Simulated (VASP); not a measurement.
The system is Ge2F.

```
Ge F
1.0
     3.53740    0.00000    0.00000
    -1.76870    3.06347    0.00000
     0.00000    0.00000    3.92043
Ge F
2 1
Direct
  0.33333 0.66667 0.50000
  0.66667 0.33333 0.50000
  0.00000 0.00000 0.00000
```

The cell was generated, and may not be a known phase.

- Program: VASP 6.6.1
- Task: relaxation of cell and atoms
- Functional: PBE
- Potentials or basis: VASP PAW PBE potentials, release 64 (Ge_d, F_h)
- Cutoff: 1350 eV
- k mesh: 6 × 6 × 4
- Occupations: gaussian, width 0.1 eV
- Spin: no spin polarisation

At the start: pressure 57.2 GPa; volume 14.16 Å³/atom.

Task: How do energy, volume and symmetry change on relaxing?

Result: Over 19 steps the energy falls by 1138.5 meV/atom and the volume is 15.65 Å³/atom (+10.5 %); space group P6/mmm (No. 191, to 0.1 Å) before and after.

Step by step:
| step | energy change (eV) | largest force (eV/Å) | pressure (GPa) | volume (Å³) |
| --- | --- | --- | --- | --- |
| 1 | 0.0000 | 0.0000 | 57.17 | 42.48 |
| 2 | -1.9811 | 0.0000 | -9.94 | 79.97 |
| 3 | -2.9365 | 0.0000 | -1.76 | 60.16 |
| 4 | -2.9362 | 0.0000 | -2.17 | 60.54 |
| 5 | -3.0172 | 0.0000 | -2.08 | 58.86 |
| 6 | -3.1755 | 0.0000 | -1.06 | 53.63 |
| 7 | -3.2454 | 0.0000 | 9.87 | 42.27 |
| 8 | -3.2510 | 0.0000 | 0.96 | 48.95 |
| 9 | -3.2463 | 0.0000 | 2.46 | 47.13 |
| 10 | -3.3059 | 0.0000 | -2.91 | 49.35 |
| 11 | -3.3061 | 0.0000 | -2.70 | 49.24 |
| 12 | -3.3190 | 0.0000 | -3.38 | 49.24 |
| 13 | -3.3966 | 0.0000 | -2.85 | 48.93 |
| 14 | -3.3910 | 0.0000 | -3.34 | 49.05 |
| 15 | -3.3965 | 0.0000 | -2.99 | 48.97 |
| 16 | -3.4130 | 0.0000 | 0.00 | 47.17 |
| 17 | -3.4130 | 0.0000 | -0.13 | 47.25 |
| 18 | -3.4144 | 0.0000 | -0.08 | 47.16 |
| 19 | -3.4155 | 0.0000 | 0.04 | 46.96 |

Final structure:
```xyz
3
Lattice="4.5949 0.0000 0.0000 -2.2974 3.9793 0.0000 0.0000 0.0000 2.5685" Properties=species:S:1:pos:R:3 pbc="T T T"
Ge    0.0000    2.6529    1.2843
Ge    2.2974    1.3264    1.2843
F     0.0000    0.0000    0.0000
```

Caveat: the k points lie up to 0.61 Å⁻¹ apart in the final cell, too coarse for converged energies and pressures of a metal; a cell axis changed by over 15 % at a fixed basis, so the end point is rough; an odd number of electrons without spin polarisation forces a metal; a magnetic or distorted state may lie lower.

The PBE cell relaxation behind this (3 atoms in its input) took 31 min of wall time on one MPI rank of AMD EPYC 7R43 (Zen 3). Launch command: `mpirun -np 1 vasp_std > vasp.out`. The host was shared with other jobs.
